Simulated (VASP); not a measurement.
# MgSe: electric field gradients with PBE

The system is MgSe.

```
Mg Se
1.0
     4.30590    0.00000    0.00000
    -2.15295    3.72902    0.00000
     0.00000    0.00000    6.81672
Mg Se
2 2
Direct
  0.66667 0.33333 0.49831
  0.33333 0.66667 0.99831
  0.66667 0.33333 0.87669
  0.33333 0.66667 0.37669
```

This cell differs from its parent crystal: equal xx and yy strain of +2 %.

| Property | Result |
| --- | --- |
| Program | VASP 6.6.1 |
| Task | electric field gradients |
| Functional | PBE |
| Potentials or basis | VASP PAW PBE potentials, release 64 (Mg, Se) |
| Cutoff | 520 eV |
| k mesh | 7 × 7 × 4 |
| Occupations | fermi-dirac, width 0.01 eV |
| Spin | no spin polarisation |
| Dipole correction | no |
| Further INCAR settings | ALGO = Normal; EDIFF = 1e-08; NBANDS = 16 |

| Item | Value |
| --- | --- |
| Pressure | -0.7 GPa |
| Largest force | 0.128 eV/Å |
| Band gap on the k mesh | 2.46 eV, direct |

Forces on the atoms (eV/Å):
```
Mg   0.000  0.000 -0.128
Mg   0.000  0.000 -0.128
Se   0.000  0.000  0.128
Se   0.000  0.000  0.128
```

Stress tensor (GPa, compression positive):
```
-1.23  0.00  0.00
 0.00 -1.23  0.00
 0.00  0.00  0.29
```

Levels at points of the mesh, in eV from the valence-band top:
```tsv
k point	band 4	band 5	band 6	band 7	band 8	band 9	band 10	band 11	band 12	band 13
(0.00, 0.00, 0.00)	-0.56	-0.56	-0.10	-0.10	0.00	2.46	3.68	6.61	6.61	7.41
(0.00, 0.00, 0.50)	-1.95	-0.34	-0.34	-0.34	-0.34	3.95	3.95	6.81	6.81	6.81
```

Electric field gradients, principal values (V/Å²):
| atom | least | middle | greatest (by size) |
| --- | --- | --- | --- |
| 1 Mg | 0.634 | 0.634 | -1.267 |
| 2 Mg | 0.634 | 0.634 | -1.267 |
| 3 Se | 4.947 | 4.948 | -9.895 |
| 4 Se | 4.947 | 4.948 | -9.895 |

It took 20 s on 1 thread of Intel(R) Xeon(R) 6975P-C (Granite Rapids) (shared host), peak memory 0.23 GiB.

Caveat: the cell differs from its parent crystal (equal xx and yy strain of +2 %); without QUAD_EFG the Cq values of the log hold for a quadrupole moment of 1 mb, not for the nuclei.
